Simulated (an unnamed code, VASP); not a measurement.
# One calculation of N, two programs

```
N
1.0
     9.00000    0.00000    0.00000
     0.00000    9.50000    0.00000
     0.00000    0.00000   10.00000
N
2
Direct
  0.50000 0.50000 0.44534
  0.50000 0.50000 0.55466
```

Alike in both runs: functional LDA; k mesh 1 × 1 × 1; occupations fermi-dirac, width 0.02 eV; no spin polarisation.

The unnamed code relaxed the structure, and its values are those at the end. VASP's run is a single point on that final structure, the one shown.

|  | VASP | unnamed code |
| --- | --- | --- |
| version | VASP 6.6.1 | unnamed code |
| potentials or method | VASP PAW LDA potentials, release 64 (N), cutoff 520 eV | plane waves, PAW |
| valence electrons in the cell | 10 | 10 |

The unnamed code gave:

* rms of the force components (eV/Å): 0.005

Question: Which values does VASP return?

Answer: rms of the force components (eV/Å): 0.886.

LDA's correlation is that of Perdew and Zunger in VASP and of Perdew and Wang (1992) in the unnamed code. One of these differences is far larger than is usual between the two programs; its cause wasn't traced. The unnamed code's warnings: stress scf threshold loose.

Noted on VASP's run: the standard files for N, O and F lose accuracy on very short bonds.

How long it took:

- unnamed code: 3.9 s of wall time on 1 thread of an Arm Neoverse V1.

Each run was timed once on a shared host, so it is rough. The unnamed code's time covers its whole relaxation, of 4 steps. The unnamed code was a development build.
